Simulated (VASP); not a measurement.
# TlAgS2 (P-4m2) in VASP: a series of runs

Runs on TlAgS2. Level: PBE. Tasks: single point.

All numbers are computed with VASP 6.6.1; they aren't measurements. Logs are shortened: lines on timing, memory, paths and dates and some standing lists are left out, and cuts for length are marked.

## Step 1: The cell of the first run

The structure is tetragonal, space group P-4m2 (No. 115). The conventional cell has a = 4.203 Å, b = 4.203 Å, c = 5.993 Å, α = 90.00°, β = 90.00°, γ = 90.00°. Within 3.4 Å of Ag (site symmetry -4m2) lie 4 S at 2.55 Å. Within 3.4 Å of S (site symmetry 2mm) lie 2 Ag at 2.55 Å and 2 Tl at 2.61 Å. Within 3.4 Å of Tl (site symmetry -4m2) lie 4 S at 2.61 Å.

## Step 2: Single point, PBE

INCAR reads:

```
PREC = Accurate ; ENCUT = 520
EDIFF = 1E-6 ; ISMEAR = -1
SIGMA = 0.02 ; LREAL = False
LASPH = True ; NELM = 100
ALGO = Normal ; ISIF = 2
LWAVE = False ; LCHARG = True
GGA = PE ; LELF = True
LVHAR = True ; NBANDS = 26
```

KPOINTS reads:

```
Automatic mesh
0
Gamma
  6 6 4
```

POSCAR reads:

```
TlAgS2
1.0
    4.2030287585      0.0000000000      0.0000000000
    0.0000000000      4.2030287585      0.0000000000
    0.0000000000      0.0000000000      5.9926912148
Ag S Tl
1 2 1
Direct
    0.0000000000      0.0000000000      0.0000000000
    0.0000000000      0.5000000000      0.2408631356
    0.5000000000      0.0000000000      0.7591368644
    0.5000000000      0.5000000000      0.5000000000
```

Potentials or basis: VASP PAW PBE potentials, release 64 (Ag, S, Tl_d).

Launch:

```bash
$ cat potpaw_PBE.64/Ag/POTCAR potpaw_PBE.64/S/POTCAR potpaw_PBE.64/Tl_d/POTCAR > POTCAR
$ mpirun -np 1 vasp_std > vasp.out
```

OUTCAR:

```text
PREC = Accurate
   ENCUT = 520
   EDIFF = 1E-6
   ISMEAR = -1
   LREAL = False
   LASPH = True
   NELM = 100
   ISIF = 2
   GGA = PE

 ion  position               nearest neighbor table
   1  0.000  0.000  0.000-   2 2.55   3 2.55   2 2.55   3 2.55
   2  0.000  0.500  0.241-   1 2.55   1 2.55   4 2.61   4 2.61
   3  0.500  0.000  0.759-   1 2.55   1 2.55   4 2.61   4 2.61
   4  0.500  0.500  0.500-   2 2.61   3 2.61   3 2.61   2 2.61

  LATTYP: Found a simple tetragonal cell.
 ALAT       =     4.2030287585
 C/A-ratio  =     1.4258030480

  Lattice vectors:

 A1 = (   4.2030287585,   0.0000000000,   0.0000000000)
 A2 = (   0.0000000000,   4.2030287585,   0.0000000000)
 A3 = (   0.0000000000,   0.0000000000,   5.9926912148)

Analysis of symmetry for initial positions (statically):
=====================================================================
 Subroutine PRICEL returns:
 Original cell was already a primitive cell.

 Routine SETGRP: Setting up the symmetry group for a
 simple tetragonal supercell.

 Subroutine GETGRP returns: Found  8 space group operations
 (whereof  8 operations were pure point group operations)
 out of a pool of 16 trial point group operations.

The static configuration has the point symmetry D_2d.

Analysis of symmetry for dynamics (positions and initial velocities):
=====================================================================
 Subroutine PRICEL returns:
 Original cell was already a primitive cell.

 Routine SETGRP: Setting up the symmetry group for a
 simple tetragonal supercell.

 Subroutine GETGRP returns: Found  8 space group operations
 (whereof  8 operations were pure point group operations)
 out of a pool of 16 trial point group operations.

The dynamic configuration has the point symmetry D_2d.

 Subroutine INISYM returns: Found  8 space group operations
 (whereof  8 operations are pure point group operations),
 and found     1 'primitive' translations

----------------------------------------------------------------------------------------

                                     Primitive cell

  volume of cell :     105.8636

  direct lattice vectors                    reciprocal lattice vectors
     4.203028759  0.000000000  0.000000000     0.237923663  0.000000000  0.000000000
     0.000000000  4.203028759  0.000000000     0.000000000  0.237923663  0.000000000
     0.000000000  0.000000000  5.992691215     0.000000000  0.000000000  0.166869936

  length of vectors
     4.203028759  4.203028759  5.992691215     0.237923663  0.237923663  0.166869936

  position of ions in fractional coordinates (direct lattice)
     0.000000000  0.000000000  0.000000000
     0.000000000  0.500000000  0.240863136
     0.500000000  0.000000000  0.759136864
     0.500000000  0.500000000  0.500000000

  ion indices of the primitive-cell ions
   primitive index   ion index
                 1           1
                 2           2
                 3           3
                 4           4

----------------------------------------------------------------------------------------

 KPOINTS: Automatic mesh

Automatic generation of k-mesh.
 Grid dimensions read from file:
 generate k-points for:    6    6    4

 Generating k-lattice:

  Cartesian coordinates                     Fractional coordinates (reciprocal lattice)
     0.039653944  0.000000000  0.000000000     0.166666667  0.000000000  0.000000000
     0.000000000  0.039653944  0.000000000     0.000000000  0.166666667  0.000000000
     0.000000000  0.000000000  0.041717484     0.000000000  0.000000000  0.250000000

  Length of vectors
     0.039653944  0.039653944  0.041717484

  Shift w.r.t. Gamma in fractional coordinates (k-lattice)
     0.000000000  0.000000000  0.000000000

 Subroutine IBZKPT returns following result:
 ===========================================

 Found     30 irreducible k-points:

 Following reciprocal coordinates:
            Coordinates               Weight
  0.000000  0.000000  0.000000      1.000000
  0.166667  0.000000  0.000000      4.000000
  0.333333  0.000000  0.000000      4.000000
  0.500000  0.000000  0.000000      2.000000
  0.166667  0.166667  0.000000      4.000000
  0.333333  0.166667  0.000000      8.000000
[... 16 lines left out ...]
  0.333333  0.000000  0.500000      4.000000
  0.500000  0.000000  0.500000      2.000000
 [... further k-points ...]
   k-points           NKPTS =     30   k-points in BZ     NKDIM =     30   number of bands    NBANDS=     26
   number of dos      NEDOS =    301   number of ions     NIONS =      4
   total plane-waves  NPLWV =  49152
   dimension x,y,z NGX =    32 NGY =   32 NGZ =   48
   dimension x,y,z NGXF=    64 NGYF=   64 NGZF=   96
   ions per type =               1   2   1
   NGX,Y,Z   is equivalent  to a cutoff of  12.66, 12.66, 13.32 a.u.
   NGXF,Y,Z  is equivalent  to a cutoff of  25.31, 25.31, 26.63 a.u.
 SYSTEM =  unknown system
   PREC   = accura    normal or accurate (medium, high low for compatibility)
   ISTART =      0    job   : 0-new  1-cont  2-samecut
   ICHARG =      2    charge: 1-file 2-atom 10-const
   ISPIN  =      1    spin polarized calculation?
   LNONCOLLINEAR =      F non collinear calculations
   LSORBIT =      F    spin-orbit coupling
   LASPH  =      T    aspherical Exc in radial PAW
   ENCUT  =  520.0 eV  38.22 Ry    6.18 a.u.   7.81  7.81 11.14*2*pi/ulx,y,z
   NELM   =    100;   NELMIN=  2; NELMDL= -5     # of ELM steps
   EDIFF  = 0.1E-05   stopping-criterion for ELM
   LREAL  =      F    real-space projection
   EDIFFG = 0.1E-04   stopping-criterion for IOM
   NSW    =      0    number of steps for IOM
   IBRION =     -1    ionic relax: 0-MD 1-quasi-New 2-CG
   NFREE  =      0    steps in history (QN), initial steepest desc. (CG)
   ISIF   =      2    stress and relaxation
   ISYM   =      2    0-nonsym 1-usesym 2-fastsym
   POTIM  = 0.5000    time-step for ionic-motion
   TEBEG  =    0.0;   TEEND  =   0.0 temperature during run
   PSTRESS=    0.0 pullay stress
   NELECT =      36.0000    total number of electrons
   NUPDOWN=      -1.0000    fix difference up-down
   EMIN   =  10.00;   EMAX   =-10.00  energy-range for DOS
   EFERMI =   0.00;   METHOD = LEGACY
   ISMEAR =    -1;   SIGMA  =   0.02  broadening in eV -4-tet -1-fermi 0-gaus
   EFERMI_NEDOS =   21; number of points for ismear=-14 and -15
   IALGO  =     38    algorithm
   IMIX   =      4    mixing-type and parameters
     AMIX     =   0.40;   BMIX     =  1.00
     AMIX_MAG =   1.60;   BMIX_MAG =  1.00
  volume/ion in A,a.u.               =      26.47       178.60
  Fermi-wavevector in a.u.,A,eV,Ry     =   1.142686  2.159363 17.765543  1.305731
  Thomas-Fermi vector in A             =   2.279383
   LORBIT       =      0    0 simple, 1 ext, 2 COOP (PROOUT), +10 PAW based schemes
   GGA     = PE    functional components
   LHFCALC =     F    Hartree Fock is set to
   AEXX    =    0.0000 exact exchange contribution
   IVDW    =     0    specifies the selected vdW correction
   LEPSILON=     F    determine dielectric tensor
   LRPA    =     F    only Hartree local field effects (RPA)
 non-spin polarized calculation
  energy-cutoff  :      520.00
  volume of cell :      105.86
 maximum number of plane-waves:      2872
 NGX is ok and might be reduce to    32

 number of electron      36.0000010 magnetization

 Free energy of the ion-electron system (eV)
  ---------------------------------------------------
  ext. energy  EPLUGINS =         0.00000000
  ---------------------------------------------------
  free energy    TOTEN  =       -13.74254564 eV

  energy without entropy =      -13.74199123  energy(sigma->0) =      -13.74226844

 E-fermi :   3.5951     XC(G=0):  -8.9960

 val. band max:        3.5906552852   @ k =   0.0000   0.0000   0.0000
 cond. band min:       3.6983991936   @ k =   0.5000   0.0000   0.5000
 fundamental gap:      0.1077439084
 Fermi energy:         3.5951391599

 k-point     1 :       0.0000    0.0000    0.0000
  band No.  band energies     occupation
      1      -9.5014      2.00000
      2      -9.2001      2.00000
      3      -7.7420      2.00000
      4      -7.7420      2.00000
      5      -7.6262      2.00000
      6      -7.5079      2.00000
[... 18 lines left out ...]
     25      11.5412      0.00000
     26      13.5211      0.00000

 k-point     2 :       0.1667    0.0000    0.0000
  band No.  band energies     occupation
      1      -9.4512      2.00000
      2      -9.2017      2.00000
      3      -7.7398      2.00000
      4      -7.6971      2.00000
      5      -7.6059      2.00000
      6      -7.5186      2.00000
[... 18 lines left out ...]
     25      11.4304      0.00000
     26      12.6339      0.00000

 k-point     3 :       0.3333    0.0000    0.0000
  band No.  band energies     occupation
      1      -9.3487      2.00000
      2      -9.2141      2.00000
      3      -7.7352      2.00000
      4      -7.6353      2.00000
      5      -7.5398      2.00000
      6      -7.4726      2.00000
[... 18 lines left out ...]
     25      10.8383      0.00000
     26      11.7659      0.00000

 k-point     4 :       0.5000    0.0000    0.0000
  band No.  band energies     occupation
      1      -9.2880      2.00000
      2      -9.2333      2.00000
      3      -7.7329      2.00000
      4      -7.6220      2.00000
      5      -7.5503      2.00000
      6      -7.3264      2.00000
[... 18 lines left out ...]
     25      10.0102      0.00000
     26      11.4647      0.00000

 k-point     5 :       0.1667    0.1667    0.0000
  band No.  band energies     occupation
      1      -9.4068      2.00000
      2      -9.2012      2.00000
      3      -7.7374      2.00000
      4      -7.6494      2.00000
      5      -7.5786      2.00000
      6      -7.5289      2.00000
[... 18 lines left out ...]
     25      11.2444      0.00000
     26      11.5088      0.00000

 k-point     6 :       0.3333    0.1667    0.0000
  band No.  band energies     occupation
      1      -9.3178      2.00000
      2      -9.2081      2.00000
      3      -7.7200      2.00000
      4      -7.6086      2.00000
      5      -7.5543      2.00000
      6      -7.4130      2.00000
[... 427 lines left out ...]
 k-point    21 :       0.0000    0.0000    0.5000
  band No.  band energies     occupation
      1      -9.3666      2.00000
      2      -9.2741      2.00000
      3      -7.7430      2.00000
      4      -7.7430      2.00000
      5      -7.6204      2.00000
      6      -7.5078      2.00000
[... 18 lines left out ...]
     25      11.2944      0.00000
     26      11.7106      0.00000

 k-point    22 :       0.1667    0.0000    0.5000
  band No.  band energies     occupation
      1      -9.3479      2.00000
      2      -9.2586      2.00000
      3      -7.7409      2.00000
      4      -7.6805      2.00000
      5      -7.6046      2.00000
      6      -7.5186      2.00000
[... 18 lines left out ...]
     25      10.5790      0.00000
     26      11.4997      0.00000

 k-point    23 :       0.3333    0.0000    0.5000
  band No.  band energies     occupation
      1      -9.3131      2.00000
      2      -9.2351      2.00000
      3      -7.7368      2.00000
      4      -7.6193      2.00000
      5      -7.5400      2.00000
      6      -7.4568      2.00000
[... 18 lines left out ...]
     25      10.4046      0.00000
     26      10.9498      0.00000

 k-point    24 :       0.5000    0.0000    0.5000
  band No.  band energies     occupation
      1      -9.2982      2.00000
      2      -9.2252      2.00000
      3      -7.7347      2.00000
      4      -7.6112      2.00000
      5      -7.5506      2.00000
      6      -7.3271      2.00000
[... 18 lines left out ...]
     25      10.7098      0.00000
     26      10.9031      0.00000

 [... further k-points ...]

------------------------ aborting loop because EDIFF is reached ----------------------------------------

  FORCE on cell =-STRESS in cart. coord.  units (eV):
  Direction    XX          YY          ZZ          XY          YZ          ZX
  --------------------------------------------------------------------------------------
  -------------------------------------------------------------------------------------
  Total       -0.0629997     -0.0629997     -0.0355080      0.0000000      0.0000000     -0.0000000
  in kB       -0.9534605     -0.9534605     -0.5373905      0.0000000      0.0000000     -0.0000000
  external PRESSURE =      -0.8147705 kB  Pullay stress =       0.0000000 kB

 VOLUME and BASIS-vectors are now :
 -----------------------------------------------------------------------------
  energy-cutoff  :      520.00
  volume of cell :      105.86
      direct lattice vectors                 reciprocal lattice vectors
     4.203028759  0.000000000  0.000000000     0.237923663  0.000000000  0.000000000
     0.000000000  4.203028759  0.000000000     0.000000000  0.237923663  0.000000000
     0.000000000  0.000000000  5.992691215     0.000000000  0.000000000  0.166869936

 POSITION                                       TOTAL-FORCE (eV/Angst)
 -----------------------------------------------------------------------------------
      0.00000      0.00000      0.00000         0.000000      0.000000      0.000000
      0.00000      2.10151      1.44342         0.000000      0.000000      0.008665
      2.10151      0.00000      4.54927        -0.000000      0.000000     -0.008665
      2.10151      2.10151      2.99635        -0.000000     -0.000000      0.000000
 -----------------------------------------------------------------------------------
    total drift:                                0.000000      0.000000     -0.000000

  FREE ENERGIE OF THE ION-ELECTRON SYSTEM (eV)
  ---------------------------------------------------
  free  energy   TOTEN  =       -13.7425456449 eV

  energy  without entropy=      -13.7419912261  energy(sigma->0) =      -13.74226844
```

Run time: 90 s. Hardware: 1 thread of Intel Xeon 8259CL, shared host; peak memory 0.27 GiB.

Results:

| Item | Value |
| --- | --- |
| Free energy | -13.7425 eV |
| Pressure | -0.1 GPa |
| Largest force | 0.009 eV/Å |
| Band gap on the k mesh | zero (filled and empty bands touch) |

Forces on the atoms (eV/Å):
```
Ag   0.000  0.000  0.000
S    0.000  0.000  0.009
S    0.000  0.000 -0.009
Tl   0.000  0.000  0.000
```

Levels at points of the mesh, in eV from the Fermi level:
| k point | band 15 | band 16 | band 17 | band 18 | band 19 | band 20 | band 21 | band 22 |
| --- | --- | --- | --- | --- | --- | --- | --- | --- |
| (0.00, 0.00, 0.00) | -2.53 | -0.60 | -0.16 | 0.00 | 0.00 | 2.84 | 3.66 | 5.40 |
| (0.50, 0.00, 0.00) | -2.62 | -1.65 | -1.57 | -0.39 | 1.18 | 4.49 | 4.78 | 5.40 |
| (0.50, 0.50, 0.00) | -2.70 | -2.03 | -2.03 | -1.45 | 1.61 | 2.95 | 2.95 | 4.83 |
| (0.00, 0.00, 0.50) | -2.03 | -2.03 | -0.58 | -0.58 | 1.19 | 2.62 | 4.48 | 4.61 |
| (0.50, 0.00, 0.50) | -1.65 | -1.30 | -0.61 | -0.36 | 0.10 | 3.08 | 5.44 | 5.49 |
| (0.50, 0.50, 0.50) | -2.44 | -2.44 | -2.10 | -1.76 | 1.92 | 4.51 | 4.51 | 5.94 |

Caveat: spin-orbit coupling is left out, which moves the levels of the heavy elements.

## Step 3: Single point, PBE (27.26 Å³/atom)

This run uses another cell than the first one, of 27.26 Å³/atom.

INCAR reads:

```
SYSTEM = TlAgS2
PREC = Accurate
ENCUT = 520
EDIFF = 1E-6
ISMEAR = -1
SIGMA = 0.02
LREAL = .False.
LASPH = .True.
NELM = 100
ALGO = Normal
ISIF = 2
LWAVE = .False.
LCHARG = .False.
GGA = PE
NBANDS = 26
```

KPOINTS reads:

```
Automatic mesh
0
Gamma
  6 6 4
  0 0 0
```

POSCAR reads:

```
TlAgS2
1.0
    4.2446456112      0.0000000000      0.0000000000
    0.0000000000      4.2446456112      0.0000000000
    0.0000000000      0.0000000000      6.0520286502
Ag S Tl
1 2 1
Direct
    0.0000000000      0.0000000000      0.0000000000
    0.0000000000      0.5000000000      0.2408631356
    0.5000000000      0.0000000000      0.7591368644
    0.5000000000      0.5000000000      0.5000000000
```

Potentials or basis: VASP PAW PBE potentials, release 64 (Ag, S, Tl_d).

Launch:

```bash
$ cat potpaw_PBE.64/Ag/POTCAR potpaw_PBE.64/S/POTCAR potpaw_PBE.64/Tl_d/POTCAR > POTCAR
$ mpirun -np 1 vasp_std > vasp.out
```

Run time: 94 s. Hardware: 1 thread of Intel Xeon 8259CL, shared host; peak memory 0.26 GiB.

Results (log left out):

- Free energy: -13.7287 eV
- Pressure: -1.4 GPa
- Largest force: 0.040 eV/Å
- Band gap on the k mesh: zero (filled and empty bands touch)

Forces on the atoms (eV/Å):
```
Ag   0.000  0.000  0.000
S    0.000  0.000  0.040
S    0.000  0.000 -0.040
Tl   0.000  0.000  0.000
```

Levels at points of the mesh, in eV from the Fermi level:
```
           k point  band 14  band 15  band 16  band 17  band 18  band 19  band 20  band 21  band 22  band 23
(0.00, 0.00, 0.00)    -2.42    -2.42    -0.63    -0.16     0.00     0.00     2.88     3.63     5.40     5.40
(0.50, 0.00, 0.00)    -2.85    -2.54    -1.57    -1.52    -0.37     1.12     4.42     4.79     5.36     5.75
(0.50, 0.50, 0.00)    -2.94    -2.61    -1.94    -1.94    -1.38     1.54     3.00     3.00     4.83     8.06
(0.00, 0.00, 0.50)    -2.03    -1.95    -1.95    -0.54    -0.54     1.14     2.64     4.53     4.57     6.14
(0.50, 0.00, 0.50)    -2.87    -1.58    -1.25    -0.58    -0.33     0.08     3.08     5.42     5.47     5.99
(0.50, 0.50, 0.50)    -2.60    -2.33    -2.33    -2.03    -1.67     1.83     4.51     4.51     5.84     6.54
```

Caveat: spin-orbit coupling is left out, which moves the levels of the heavy elements.

## Step 4: Single point, PBE (28.05 Å³/atom)

This run uses another cell than the first one, of 28.05 Å³/atom.

INCAR reads:

```
PREC = Accurate
ENCUT = 520
EDIFF = 1E-6
ISMEAR = -1
SIGMA = 0.02
LREAL = F
LASPH = T
NELM = 100
ALGO = Normal
ISIF = 2
LWAVE = F
LCHARG = F
GGA = PE
NBANDS = 26
```

KPOINTS reads:

```
regular mesh
0
Gamma
  6 6 4
```

POSCAR reads:

```
TlAgS2
1.0
    4.2854620152      0.0000000000      0.0000000000
    0.0000000000      4.2854620152      0.0000000000
    0.0000000000      0.0000000000      6.1102248034
Ag S Tl
1 2 1
Direct
    0.0000000000      0.0000000000      0.0000000000
    0.0000000000      0.5000000000      0.2408631356
    0.5000000000      0.0000000000      0.7591368644
    0.5000000000      0.5000000000      0.5000000000
```

Launch:

```bash
$ cat potpaw_PBE.64/Ag/POTCAR potpaw_PBE.64/S/POTCAR potpaw_PBE.64/Tl_d/POTCAR > POTCAR
$ mpirun -np 1 vasp_std > vasp.out
```

It took 99 s on 1 thread of Intel Xeon 8259CL, shared host; peak memory 0.27 GiB.

It converged, with:

```
Free energy            : -13.6911 eV
Pressure               : -2.5 GPa
Largest force          : 0.065 eV/Å
Band gap on the k mesh : zero (filled and empty bands touch)
```

Forces on the atoms (eV/Å):
```
Ag   0.000  0.000  0.000
S    0.000  0.000  0.065
S    0.000  0.000 -0.065
Tl   0.000  0.000  0.000
```

Levels at points of the mesh, in eV from the Fermi level:
```
           k point  band 15  band 16  band 17  band 18  band 19  band 20  band 21  band 22
(0.00, 0.00, 0.00)    -2.32    -0.65    -0.16     0.00     0.00     2.93     3.61     5.40
(0.50, 0.00, 0.00)    -2.46    -1.50    -1.47    -0.34     1.07     4.35     4.80     5.32
(0.50, 0.50, 0.00)    -2.52    -1.86    -1.86    -1.30     1.48     3.05     3.05     4.82
(0.00, 0.00, 0.50)    -1.87    -1.87    -0.51    -0.51     1.09     2.66     4.54     4.59
(0.50, 0.00, 0.50)    -1.53    -1.20    -0.55    -0.31     0.05     3.07     5.39     5.46
(0.50, 0.50, 0.50)    -2.23    -2.23    -1.96    -1.58     1.75     4.51     4.51     5.75
```

Caveat: spin-orbit coupling is left out, which moves the levels of the heavy elements.

## Step 5: Summary

```csv
cell,gap on the mesh (eV),pressure (GPa),largest force (eV/Å)
"a = 4.203, b = 4.203, c = 5.993 Å, 4 atoms",none,-0.1,0.01
"a = 4.245, b = 4.245, c = 6.052 Å, 4 atoms",none,-1.4,0.04
"a = 4.285, b = 4.285, c = 6.110 Å, 4 atoms",none,-2.5,0.07
```

Alike in all rows: task single point; level PBE; potentials or basis VASP PAW PBE potentials, release 64 (Ag, S, Tl_d); no spin polarisation; k mesh 6 × 6 × 4; cutoff (eV) 520; smearing fermi-dirac 0.02 eV.

Caveats: spin-orbit coupling is left out, which moves the levels of the heavy elements.

Total energies depend on the potentials used, so only differences within one code and one set of settings carry meaning.

The gap in the log of VASP goes by the Fermi energy; the results here count the filled bands.